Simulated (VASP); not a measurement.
Runs of VASP 6.6.1 on Ni. The structure is that of space group Im-3m (No. 229), or close to it. The cells are those of the table. This isn't the form of Ni at room conditions, which is fcc.

| cell | gap on the mesh (eV) | pressure (GPa) | moment (μB) |
| --- | --- | --- | --- |
| a = 2.463 Å, angles 109.5°, 1 atom | none | -16.6 | 0.57 |
| a = 2.397 Å, angles 109.5°, 1 atom | none | -2.9 | 0.52 |
| a = 2.433 Å, angles 109.5°, 1 atom | none | -11.1 | 0.55 |
| a = 2.312 Å, angles 109.5°, 1 atom | none | 25.6 | 0.37 |
| a = 2.410 Å, angles 109.5°, 1 atom | none | (c) | 0.53 |
| a = 2.286 Å, angles 109.5°, 1 atom | none | 37.0 | (b) |
| a = 2.362 Å, angles 109.5°, 1 atom | none | 7.3 | (a) |
| a = 2.337 Å, angles 109.5°, 1 atom | none | 15.7 | 0.45 |

Alike in all rows: task single point; level PBEsol; potentials or basis VASP PAW PBE potentials, release 64 (Ni); spin collinear, ferromagnetic start; k mesh 22 × 22 × 22; cutoff (eV) 520; smearing gaussian 0.1 eV.

**Question.** Fill in the values left out.

**Answer.** (a) 0.49; (b) 0.12; (c) -6.1.

Caveats: the PAW data sets were made with another functional, which shifts forces and pressure a little; the cell stands under pressure (at least some runs); the cell stands under tension (at least some runs).

A gap of «none» marks levels without a gap at the run's occupations.

Time and hardware: 8 timed runs behind this (PBEsol single point) needed 39 to 63 s of wall time each (median 47 s), on one MPI rank of Intel Xeon 6975P-C (Granite Rapids). Launch command: `mpirun -np 1 vasp_std > vasp.out`. The hosts were shared with other jobs, which can slow a run.
